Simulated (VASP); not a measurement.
Runs of VASP 6.6.1 on ZnS. The structure is that of space group F-43m (No. 216), or close to it. The cells are those of the table. 

```tsv
task	cell	gap on the mesh (eV)	pressure (GPa)
single point	a = 3.885 Å, angles 60.0°, 2 atoms	(b)	(a)
single point	a = 3.811 Å, angles 60.0°, 2 atoms	2.71	0.0
relaxation of cell and atoms	relaxed from a = 3.821 Å, angles 60.0°, 2 atoms	2.71	0.0
single point	a = 3.772 Å, angles 60.0°, 2 atoms	2.86	2.5
single point	a = 3.693 Å, angles 60.0°, 2 atoms	3.17	9.1
```

Alike in all rows: level r2SCAN; potentials or basis VASP PAW PBE potentials, release 64 (Zn, S); no spin polarisation; k mesh 8 × 8 × 8; cutoff (eV) 550; smearing gaussian 0.02 eV.

Estimate the missing entries.

(a) -4.0; (b) 2.44.

Caveats: the PAW data sets were made with another functional, which shifts forces and pressure a little; the cell stands under tension (at least some runs); the cell stands under pressure (at least some runs).

A k mesh can miss the band edges.

Wall times with 2 atoms in the input: r2SCAN single point (4 runs), 82 s to 2.6 min each; r2SCAN cell relaxation, 3.9 min. They ran on one MPI rank of Intel Xeon (Emerald Rapids) or Intel Xeon 8481C. Each time covers all that its run computed. The hosts were shared with other jobs.
